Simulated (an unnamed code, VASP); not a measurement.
## Two plane-wave programs on CsSnI3

```
Cs Sn I
1.0
     6.13666    0.00000    0.00000
     0.00000    6.13666    0.00000
     0.00000    0.00000    6.13666
Cs Sn I
1 1 3
Direct
  0.00000 0.00000 0.00000
  0.50000 0.50000 0.50000
  0.00000 0.50000 0.50000
  0.50000 0.00000 0.50000
  0.50000 0.50000 0.00000
```

Alike in both runs: functional PBEsol; k mesh 6 × 6 × 6; occupations gaussian, width 0.02 eV; no spin polarisation.

The unnamed code relaxed the structure, and its values are those at the end. VASP's run is a single point on that final structure, the one shown.

|  | VASP | unnamed code |
| --- | --- | --- |
| version | VASP 6.6.1 | unnamed code |
| potentials or method | VASP PAW PBE potentials, release 64 (Cs_sv, Sn_d, I) | scalar-relativistic, plane waves, PAW |
| plane-wave cutoff (eV) | 520 | 420 |
| valence electrons in the cell | 44 | 74 |

|  | VASP | unnamed code | unnamed code less VASP |
| --- | --- | --- | --- |
| gap on the k mesh at the Fermi level (eV) | 0.10 | 0.11 | +0.009 |
| least direct gap on the mesh (eV) | 0.10 | 0.11 | +0.009 |
| pressure (GPa) | 0.0 | 0.0 | -0.01 |

VASP's potentials were made for PBE, not for PBEsol. The functional is the same, so the differences come from potentials, cutoffs and numerics. VASP's potentials hold 44 valence electrons a cell and the unnamed code's 74, so a difference there can come from the potentials and not from the codes.

Spin-orbit coupling is off throughout.

Time and hardware:

|  | unnamed code | VASP |
| --- | --- | --- |
| wall time | 38 s | not given |
| run on | 2 threads | 1 core |
| processor | Arm Neoverse V1 | Intel Xeon Platinum 8375C (Ice Lake) |
| launch command | `dft run input.yaml --threads 2 --pin off --max-ram 5120MiB --backend cpu --events-out ev --progress --plain --runs-dir out` | `mpirun -np 1 vasp_std > vasp.out` |

Each run was timed once on a host shared with other jobs, which can slow it. The unnamed code's time covers its whole relaxation, of 5 steps. The unnamed code was a development build. These times show the scale of the cost.
